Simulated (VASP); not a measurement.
Crystal: MnSe.

```
CELL_PARAMETERS angstrom
3.36745 0.00000 0.00000
0.00000 3.36745 0.00000
0.00000 0.00000 3.36745
ATOMIC_POSITIONS crystal
Mn 0.00000 0.00000 0.00000
Se 0.50000 0.50000 0.50000
```

Base run:

```yaml
Program: VASP 6.6.1
Functional: LDA
Potentials_or_basis: VASP PAW LDA potentials, release 64 (Mn_pv, Se)
Cutoff: 500 eV
k_mesh: 6 × 6 × 6
Occupations: gaussian, width 0.05 eV
Spin: collinear spin, ferromagnetic start
Starting_moments: "[1.25, 0.0] μB"
Fixed_moment: 1.25 μB
Hubbard_terms: Mn d U = 1.0 eV
```

Its results: pressure -23.7 GPa; net moment 1.25 μB per cell; site moments Mn +1.45; Se -0.22 μB.

**Question.** The run is repeated on the same cell with these changes: fixed moment from 1.25 μB to none; moments at the start from [1.25, 0.0] to [4.63, -0.03]. What comes out?

**Answer.** Pressure -9.7 GPa; net moment 4.27 μB per cell; site moments Mn +4.08; Se -0.03 μB.

Caveats: the cell stands under tension; a cell with one magnetic atom can't hold antiferromagnetic order, which such compounds often take; the total moment is fixed, so each spin has its own Fermi level and the state may be an excited one (at least some runs).

Run times: of two timed runs behind this (LDA+U single point; inputs of 2 atoms), the shorter took 34 s of wall time and the longer 44 s, on one MPI rank of Intel Xeon (Emerald Rapids). Launch command: `mpirun -np 1 vasp_std > vasp.out`. The hosts were shared, so the times are rough.
